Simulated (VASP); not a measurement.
Write the native input for VASP 6.6.1 that does the following.

```
Task                   : single point
Functional             : LDA
Potentials or basis    : VASP PAW LDA potentials, release 64 (Be, Bi_d)
Cutoff                 : 520 eV
k mesh                 : 6 × 6 × 10
Occupations            : gaussian, width 0.1 eV
Spin                   : no spin polarisation
Dipole correction      : no
Further INCAR settings : ALGO = Normal; EDIFF = 1e-06; NBANDS = 57; ISYM = 0
```

The structure of BeBi3 lies in POSCAR:

```
BeBi3
1.0
    8.7571743955      0.0000000000      0.0000000000
   -4.3785871977      7.5839354918      0.0000000000
    0.0000000000      0.0000000000      3.8118756554
Be Bi
2 6
Direct
    0.3333333333      0.6666666667      0.2500000000
    0.6666666667      0.3333333333      0.7500000000
    0.7885693053      0.5771386106      0.2500000000
    0.2114306947      0.7885693053      0.7500000000
    0.4228613894      0.2114306947      0.2500000000
    0.2114306947      0.4228613894      0.7500000000
    0.7885693053      0.2114306947      0.2500000000
    0.5771386106      0.7885693053      0.7500000000
```

One way to write it, as run:

INCAR

```
PREC     = Accurate       # precision mode
ENCUT    = 520            # plane-wave cutoff, eV
EDIFF    = 1E-6           # SCF threshold, eV
ISMEAR   = 0              # smearing method
SIGMA    = 0.1            # smearing width, eV
LREAL    = False          # projectors in reciprocal space
LASPH    = True           # aspherical terms in the spheres
NELM     = 60             # most SCF steps
ALGO     = Normal         # electronic algorithm
ISIF     = 2              # what is computed and relaxed
LWAVE    = False          # write WAVECAR
LCHARG   = False          # write CHGCAR
GGA      = CA             # functional
NBANDS   = 57             # bands
ISYM     = 0            
KPAR     = 4
```

KPOINTS

```
regular mesh
0
Gamma
  6 6 10
```

Potentials or basis: VASP PAW LDA potentials, release 64 (Be, Bi_d).

Command:

```console
$ cat potpaw_LDA.64/Be/POTCAR potpaw_LDA.64/Bi_d/POTCAR > POTCAR
$ mpirun -np 4 vasp_std > vasp.out
```

Results of the run:

```
Pressure               : -3.0 GPa
Largest force          : 0.262 eV/Å
Band gap on the k mesh : zero (bands 47 and 48 overlap by 2.42 eV)
```

Caveat: the cell stands under tension; spin-orbit coupling is left out, which moves the levels of the heavy elements.

It took 6.2 min on 4 MPI ranks on Intel(R) Xeon(R) 6975P-C (Granite Rapids) (shared host), peak memory 1.6 GiB a rank.
